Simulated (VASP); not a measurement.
# GaAs: single point with r2SCAN

Crystal: GaAs.

```
Ga As
1.0
     0.00000    2.80877    2.80877
     2.80877    0.00000    2.80877
     2.80877    2.80877    0.00000
Ga As
1 1
Direct
  0.00000 0.00000 0.00000
  0.75000 0.75000 0.75000
```

* Program: VASP 6.6.1
* Task: single point
* Functional: r2SCAN
* Potentials or basis: VASP PAW PBE potentials, release 64 (Ga_d, As)
* Cutoff: 550 eV
* k mesh: 8 × 8 × 8
* Occupations: gaussian, width 0.01 eV
* Spin: no spin polarisation
* Dipole correction: no
* Further INCAR settings: ALGO = Normal; EDIFF = 1e-06; NBANDS = 16

The pressure is 2.1 GPa and the band gap on the k mesh is 1.15 eV.

Levels at points of the mesh, in eV from the valence-band top:
```csv
k point,band 6,band 7,band 8,band 9,band 10,band 11,band 12,band 13
"(0.00, 0.00, 0.00)",-13.36,0.00,0.00,0.00,1.15,4.04,4.04,4.04
"(0.50, 0.00, 0.00)",-11.44,-6.93,-1.22,-1.22,1.42,4.99,4.99,8.32
"(0.50, 0.50, 0.00)",-10.64,-7.09,-2.85,-2.85,1.72,1.94,11.02,11.02
```

Wall time 100 s on 1 thread of Intel(R) Xeon(R) Processor (Emerald Rapids) (shared host), peak memory 0.18 GiB.

Caveat: the PAW data sets were made with another functional, which shifts forces and pressure a little. A k mesh can miss the band edges.
